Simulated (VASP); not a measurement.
Input of a VASP 6.6.1 run:

INCAR

```
PREC     = Accurate       # precision mode
ENCUT    = 520            # plane-wave cutoff, eV
EDIFF    = 1E-7           # SCF threshold, eV
ISMEAR   = 0              # smearing method
SIGMA    = 0.15           # smearing width, eV
LREAL    = False          # projectors in reciprocal space
LASPH    = True           # aspherical terms in the spheres
NELM     = 60             # most SCF steps
ALGO     = Fast           # electronic algorithm
ISIF     = 2              # what is computed and relaxed
LWAVE    = False          # write WAVECAR
LCHARG   = False          # write CHGCAR
GGA      = PS             # functional
NBANDS   = 17             # bands
```

The input KPOINTS:

```
regular mesh
0
Gamma
  24 24 14
```

The input POSCAR:

```
Pt
1.0
    2.8341764045      0.0000000000      0.0000000000
   -1.4170882022      2.2656634755      0.0000000000
    0.0000000000      0.0000000000      4.7068056347
Pt
2
Direct
    0.6666666667      0.3333333333      0.7500000000
    0.3333333333      0.6666666667      0.2500000000
```

Potentials or basis: VASP PAW PBE potentials, release 64 (Pt).

Launch:

```console
$ cat potpaw_PBE.64/Pt/POTCAR > POTCAR
$ mpirun -np 1 vasp_std > vasp.out
```

Q: Estimate the pressure.

A: 1.6 GPa.

Q: What does it give for the largest force?

A: 0.074 eV/Å.

Q: Estimate the band gap on the k mesh.

A: Zero (bands 10 and 11 overlap by 1.64 eV).

Forces on the atoms (eV/Å):
```
Pt   0.000  0.074  0.000
Pt   0.000 -0.074  0.000
```

Caveat: the cell differs from its parent crystal (strain +0.0400 x Voigt [1, -1, 0, 0, 0, 0]); the stress differs along the axes, from -4 to 11 GPa; the PAW data sets were made with another functional, which shifts forces and pressure a little; spin-orbit coupling is left out, which moves the levels of the heavy elements.

The PBEsol single point behind this (2 atoms in its input) took 4.6 min on one MPI rank of AMD EPYC 9R45 (Zen 5). The host was shared, so the time is rough.
